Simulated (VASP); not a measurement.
# BaTiO3 (Cm) in VASP: single point with PBEsol

Aim: the single point of BaTiO3 with PBEsol.

Program: VASP 6.6.1. These are calculated values, not measurements. Logs are shortened: lines on timing, memory, paths and dates and some standing lists are left out, and cuts for length are marked.

### Step 1. The cell of the first run

The structure is monoclinic, space group Cm (No. 8). The conventional cell has a = 5.743 Å, b = 5.572 Å, c = 4.019 Å, α = 90.00°, β = 92.41°, γ = 90.00°. Ba (site symmetry m) has 12 O at 2.75 to 2.92 Å and 8 Ti at 3.39 to 3.62 Å within 3.7 Å. Ti (site symmetry m) has 6 O at 1.87 to 2.15 Å within 2.5 Å. Within 2.5 Å of O (site symmetry m) lie 2 Ti at 1.87 to 2.15 Å. O (site symmetry 1) has 2 Ti at 2.00 to 2.01 Å and 4 Ba at 2.75 to 2.92 Å and 8 O at 2.79 to 2.88 Å within 3.0 Å.

### Step 2. Single point, PBEsol (equal xy, yz and zx shear strains of +3 %)

INCAR reads:

```
PREC     = Accurate       # precision mode
ENCUT    = 520            # plane-wave cutoff, eV
EDIFF    = 1E-6           # SCF threshold, eV
ISMEAR   = -1             # smearing method
SIGMA    = 0.08           # smearing width, eV
LREAL    = False          # projectors in reciprocal space
LASPH    = True           # aspherical terms in the spheres
NELM     = 60             # most SCF steps
ALGO     = Normal         # electronic algorithm
ISIF     = 2              # what is computed and relaxed
LWAVE    = False          # write WAVECAR
LCHARG   = False          # write CHGCAR
GGA      = PS             # functional
NBANDS   = 28             # bands
```

KPOINTS reads:

```
regular mesh
0
Gamma
  7 7 7
```

POSCAR reads:

```
BaTiO3
1.0
    3.9998000000      0.0599970000      0.0599970000
    0.0599970000      3.9998000000      0.0599970000
    0.0602700000      0.0602700000      4.0180000000
Ba Ti O
1 1 3
Direct
    0.0000000000      0.0000000000      0.0000000000
    0.5000000000      0.5000000000      0.4820000000
    0.5000000000      0.5000000000      0.0160000000
    0.5000000000      0.0000000000      0.5150000000
    0.0000000000      0.5000000000      0.5150000000
```

Potentials or basis: VASP PAW PBE potentials, release 64 (Ba_sv, Ti_sv, O).

Launch:

```
$ cat potpaw_PBE.64/Ba_sv/POTCAR potpaw_PBE.64/Ti_sv/POTCAR potpaw_PBE.64/O/POTCAR > POTCAR
$ mpirun -np 1 vasp_std > vasp.out
```

OUTCAR:

```text
PREC = Accurate
   ENCUT = 520
   EDIFF = 1E-6
   ISMEAR = -1
   LREAL = False
   LASPH = True
   NELM = 60
   ISIF = 2
   GGA = PS

 ion  position               nearest neighbor table
   1  0.000  0.000  0.000-   4 2.75   5 2.75   3 2.79   3 2.79   4 2.83   5 2.83   5 2.83   4 2.83
                             3 2.87   3 2.87   4 2.92   5 2.92   2 3.39   2 3.39   2 3.40   2 3.47
   2  0.500  0.500  0.482-   3 1.87   4 2.00   5 2.00   4 2.01   5 2.01   3 2.15   1 3.39   1 3.39
                             1 3.40   1 3.47   1 3.48   1 3.48   1 3.53   1 3.62
   3  0.500  0.500  0.016-   2 1.87   2 2.15   1 2.79   1 2.79   1 2.87   1 2.87
   4  0.500  0.000  0.515-   2 2.00   2 2.01   1 2.75   1 2.83   1 2.83   1 2.92
   5  0.000  0.500  0.515-   2 2.00   2 2.01   1 2.75   1 2.83   1 2.83   1 2.92

  LATTYP: Found a base centered monoclinic cell.
 ALAT       =     5.7426737608
 B/A-ratio  =     0.9702314754
 C/A-ratio  =     0.6998314924
 COS(beta)  =    -0.0420942467

  Lattice vectors:

 A1 = (  -3.9998000000,  -0.0599970000,  -0.0599970000)
 A2 = (  -0.0599970000,  -3.9998000000,  -0.0599970000)
 A3 = (   0.0602700000,   0.0602700000,   4.0180000000)

Analysis of symmetry for initial positions (statically):
=====================================================================
 Subroutine PRICEL returns:
 Original cell was already a primitive cell.

 Routine SETGRP: Setting up the symmetry group for a
 base centered monoclinic supercell.

 Subroutine GETGRP returns: Found  2 space group operations
 (whereof  2 operations were pure point group operations)
 out of a pool of  4 trial point group operations.

The static configuration has the point symmetry C_1h.

Analysis of symmetry for dynamics (positions and initial velocities):
=====================================================================
 Subroutine PRICEL returns:
 Original cell was already a primitive cell.

 Routine SETGRP: Setting up the symmetry group for a
 base centered monoclinic supercell.

 Subroutine GETGRP returns: Found  2 space group operations
 (whereof  2 operations were pure point group operations)
 out of a pool of  4 trial point group operations.

The dynamic configuration has the point symmetry C_1h.

 Subroutine INISYM returns: Found  2 space group operations
 (whereof  2 operations are pure point group operations),
 and found     1 'primitive' translations

----------------------------------------------------------------------------------------

                                     Primitive cell

  volume of cell :      64.2386

  direct lattice vectors                    reciprocal lattice vectors
     3.999800000  0.059997000  0.059997000     0.250123393 -0.003696405 -0.003696405
     0.059997000  3.999800000  0.059997000    -0.003696405  0.250123393 -0.003696405
     0.060270000  0.060270000  4.018000000    -0.003679662 -0.003679662  0.248990430

  length of vectors
     4.000699854  4.000699854  4.018903948     0.250178013  0.250178013  0.249044803

  position of ions in fractional coordinates (direct lattice)
     0.000000000  0.000000000  0.000000000
     0.500000000  0.500000000  0.482000000
     0.500000000  0.500000000  0.016000000
     0.500000000  1.000000000  0.515000000
     1.000000000  0.500000000  0.515000000

  ion indices of the primitive-cell ions
   primitive index   ion index
                 1           1
                 2           2
                 3           3
                 4           4
                 5           5

----------------------------------------------------------------------------------------

 KPOINTS: regular mesh

Automatic generation of k-mesh.
 Grid dimensions read from file:
 generate k-points for:    7    7    7

 Generating k-lattice:

  Cartesian coordinates                     Fractional coordinates (reciprocal lattice)
     0.035731913 -0.000528058 -0.000528058     0.142857143 -0.000000000  0.000000000
    -0.000528058  0.035731913 -0.000528058    -0.000000000  0.142857143  0.000000000
    -0.000525666 -0.000525666  0.035570061     0.000000000  0.000000000  0.142857143

  Length of vectors
     0.035739716  0.035739716  0.035577829

  Shift w.r.t. Gamma in fractional coordinates (k-lattice)
     0.000000000  0.000000000  0.000000000

 Subroutine IBZKPT returns following result:
 ===========================================

 Found    100 irreducible k-points:

 Following reciprocal coordinates:
            Coordinates               Weight
  0.000000  0.000000  0.000000      1.000000
  0.142857 -0.000000 -0.000000      4.000000
  0.285714 -0.000000 -0.000000      4.000000
  0.428571  0.000000 -0.000000      4.000000
  0.142857  0.142857 -0.000000      2.000000
  0.285714  0.142857 -0.000000      4.000000
[... 16 lines left out ...]
 -0.142857  0.000000  0.142857      4.000000
  0.142857  0.142857  0.142857      2.000000
 [... further k-points ...]
   k-points           NKPTS =    100   k-points in BZ     NKDIM =    100   number of bands    NBANDS=     28
   number of dos      NEDOS =    301   number of ions     NIONS =      5
   total plane-waves  NPLWV =  27000
   dimension x,y,z NGX =    30 NGY =   30 NGZ =   30
   dimension x,y,z NGXF=    60 NGYF=   60 NGZF=   60
   ions per type =               1   1   3
   NGX,Y,Z   is equivalent  to a cutoff of  12.47, 12.47, 12.41 a.u.
   NGXF,Y,Z  is equivalent  to a cutoff of  24.93, 24.93, 24.82 a.u.
 SYSTEM =  unknown system
   PREC   = accura    normal or accurate (medium, high low for compatibility)
   ISTART =      0    job   : 0-new  1-cont  2-samecut
   ICHARG =      2    charge: 1-file 2-atom 10-const
   ISPIN  =      1    spin polarized calculation?
   LNONCOLLINEAR =      F non collinear calculations
   LSORBIT =      F    spin-orbit coupling
   LASPH  =      T    aspherical Exc in radial PAW
   ENCUT  =  520.0 eV  38.22 Ry    6.18 a.u.   7.44  7.44  7.47*2*pi/ulx,y,z
   NELM   =     60;   NELMIN=  2; NELMDL= -5     # of ELM steps
   EDIFF  = 0.1E-05   stopping-criterion for ELM
   LREAL  =      F    real-space projection
   EDIFFG = 0.1E-04   stopping-criterion for IOM
   NSW    =      0    number of steps for IOM
   IBRION =     -1    ionic relax: 0-MD 1-quasi-New 2-CG
   NFREE  =      0    steps in history (QN), initial steepest desc. (CG)
   ISIF   =      2    stress and relaxation
   ISYM   =      2    0-nonsym 1-usesym 2-fastsym
   POTIM  = 0.5000    time-step for ionic-motion
   TEBEG  =    0.0;   TEEND  =   0.0 temperature during run
   PSTRESS=    0.0 pullay stress
   NELECT =      40.0000    total number of electrons
   NUPDOWN=      -1.0000    fix difference up-down
   EMIN   =  10.00;   EMAX   =-10.00  energy-range for DOS
   EFERMI =   0.00;   METHOD = LEGACY
   ISMEAR =    -1;   SIGMA  =   0.08  broadening in eV -4-tet -1-fermi 0-gaus
   EFERMI_NEDOS =   21; number of points for ismear=-14 and -15
   IALGO  =     38    algorithm
   IMIX   =      4    mixing-type and parameters
     AMIX     =   0.40;   BMIX     =  1.00
     AMIX_MAG =   1.60;   BMIX_MAG =  1.00
  volume/ion in A,a.u.               =      12.85        86.70
  Fermi-wavevector in a.u.,A,eV,Ry     =   1.397964  2.641770 26.589926  1.954304
  Thomas-Fermi vector in A             =   2.521169
   LORBIT       =      0    0 simple, 1 ext, 2 COOP (PROOUT), +10 PAW based schemes
   GGA     = PS    functional components
   LHFCALC =     F    Hartree Fock is set to
   AEXX    =    0.0000 exact exchange contribution
   IVDW    =     0    specifies the selected vdW correction
   LEPSILON=     F    determine dielectric tensor
   LRPA    =     F    only Hartree local field effects (RPA)
 non-spin polarized calculation
  energy-cutoff  :      520.00
  volume of cell :       64.24
 maximum number of plane-waves:      1753
 NGX is ok and might be reduce to    30

 number of electron      39.9999967 magnetization

 Free energy of the ion-electron system (eV)
  ---------------------------------------------------
  ext. energy  EPLUGINS =         0.00000000
  ---------------------------------------------------
  free energy    TOTEN  =       -41.92361533 eV

  energy without entropy =      -41.92361349  energy(sigma->0) =      -41.92361441

 E-fermi :   4.6297     XC(G=0): -11.5015

 val. band max:        3.6618755646   @ k =  -0.4286  -0.4286   0.4286
 cond. band min:       5.4248486421   @ k =   0.0000   0.0000   0.0000
 fundamental gap:      1.7629730775
 Fermi energy:         4.6296552005

 k-point     1 :       0.0000    0.0000    0.0000
  band No.  band energies     occupation
      1     -52.5981      2.00000
      2     -28.9704      2.00000
      3     -28.9337      2.00000
      4     -28.9060      2.00000
      5     -21.1004      2.00000
      6     -13.1367      2.00000
[... 20 lines left out ...]
     27       8.6329      0.00000
     28      10.7586      0.00000

 k-point     2 :       0.1429   -0.0000   -0.0000
  band No.  band energies     occupation
      1     -52.5979      2.00000
      2     -28.9704      2.00000
      3     -28.9393      2.00000
      4     -28.9098      2.00000
      5     -21.0776      2.00000
      6     -13.1573      2.00000
[... 20 lines left out ...]
     27       9.0201      0.00000
     28      11.2343      0.00000

 k-point     3 :       0.2857   -0.0000   -0.0000
  band No.  band energies     occupation
      1     -52.5975      2.00000
      2     -28.9721      2.00000
      3     -28.9550      2.00000
      4     -28.9134      2.00000
      5     -21.0256      2.00000
      6     -13.2601      2.00000
[... 20 lines left out ...]
     27       9.9950      0.00000
     28      11.9558      0.00000

 k-point     4 :       0.4286    0.0000   -0.0000
  band No.  band energies     occupation
      1     -52.5971      2.00000
      2     -28.9802      2.00000
      3     -28.9627      2.00000
      4     -28.9142      2.00000
      5     -20.9829      2.00000
      6     -13.3744      2.00000
[... 578 lines left out ...]
     27      10.4214      0.00000
     28      12.1247      0.00000

 k-point    23 :      -0.1429    0.0000    0.1429
  band No.  band energies     occupation
      1     -52.5978      2.00000
      2     -28.9796      2.00000
      3     -28.9389      2.00000
      4     -28.9100      2.00000
      5     -21.0559      2.00000
      6     -13.1398      2.00000
[... 20 lines left out ...]
     27       9.4297      0.00000
     28      11.4371      0.00000

 k-point    24 :       0.1429    0.1429    0.1429
  band No.  band energies     occupation
      1     -52.5976      2.00000
      2     -28.9790      2.00000
      3     -28.9424      2.00000
      4     -28.9161      2.00000
      5     -21.0403      2.00000
      6     -13.1008      2.00000
[... 20 lines left out ...]
     27       9.6305      0.00000
     28      11.7703      0.00000

 [... further k-points ...]
[... 5 lines left out ...]
  --------------------------------------------------------------------------------------
  -------------------------------------------------------------------------------------
  Total       -0.8278310     -0.8278310     -0.1966347     -1.4739152     -1.4207699     -1.4207697
  in kB      -20.6469595    -20.6469595     -4.9042730    -36.7609664    -35.4354665    -35.4354612
  external PRESSURE =     -15.3993973 kB  Pullay stress =       0.0000000 kB

 VOLUME and BASIS-vectors are now :
 -----------------------------------------------------------------------------
  energy-cutoff  :      520.00
  volume of cell :       64.24
      direct lattice vectors                 reciprocal lattice vectors
     3.999800000  0.059997000  0.059997000     0.250123393 -0.003696405 -0.003696405
     0.059997000  3.999800000  0.059997000    -0.003696405  0.250123393 -0.003696405
     0.060270000  0.060270000  4.018000000    -0.003679662 -0.003679662  0.248990430

 POSITION                                       TOTAL-FORCE (eV/Angst)
 -----------------------------------------------------------------------------------
      0.00000      0.00000      0.00000        -0.006700     -0.006700     -0.081667
      2.05895      2.05895      1.99667        -0.069726     -0.069726      0.036913
      2.03086      2.03086      0.12428         0.039894      0.039894      0.370593
      2.03094      0.06104      2.09927         0.032160      0.004373     -0.162920
      0.06104      2.03094      2.09927         0.004373      0.032160     -0.162920
 -----------------------------------------------------------------------------------
    total drift:                                0.000051      0.000051     -0.000588

  FREE ENERGIE OF THE ION-ELECTRON SYSTEM (eV)
  ---------------------------------------------------
  free  energy   TOTEN  =       -41.9236153292 eV

  energy  without entropy=      -41.9236134911  energy(sigma->0) =      -41.92361441
```

Wall time 80 s (1 thread of Intel Xeon 6975P-C (Granite Rapids), shared host); peak memory 0.3 GiB.

Results:

```yaml
Free_energy: -41.9236 eV
Pressure: -1.5 GPa
Largest_force: 0.375 eV/Å
Band_gap_on_the_k_mesh: 1.76 eV (least direct gap 1.92 eV)
```

Forces on the atoms (eV/Å):
```
Ba  -0.007 -0.007 -0.082
Ti  -0.070 -0.070  0.037
O    0.040  0.040  0.371
O    0.032  0.004 -0.163
O    0.004  0.032 -0.163
```

Stress tensor (GPa, compression positive):
```
-2.06 -3.68 -3.54
-3.68 -2.06 -3.54
-3.54 -3.54 -0.49
```

Levels at points of the mesh, in eV from the valence-band top:
| k point | band 16 | band 17 | band 18 | band 19 | band 20 | band 21 | band 22 | band 23 | band 24 | band 25 |
| --- | --- | --- | --- | --- | --- | --- | --- | --- | --- | --- |
| (0.00, 0.00, 0.00) | -1.25 | -1.05 | -0.44 | -0.21 | -0.15 | 1.76 | 2.03 | 2.15 | 4.07 | 4.21 |

Caveat: the cell differs from its parent crystal (equal xy, yz and zx shear strains of +3 %); the PAW data sets were made with another functional, which shifts forces and pressure a little; spin-orbit coupling is left out, which moves the levels of the heavy elements. A k mesh can miss the band edges.
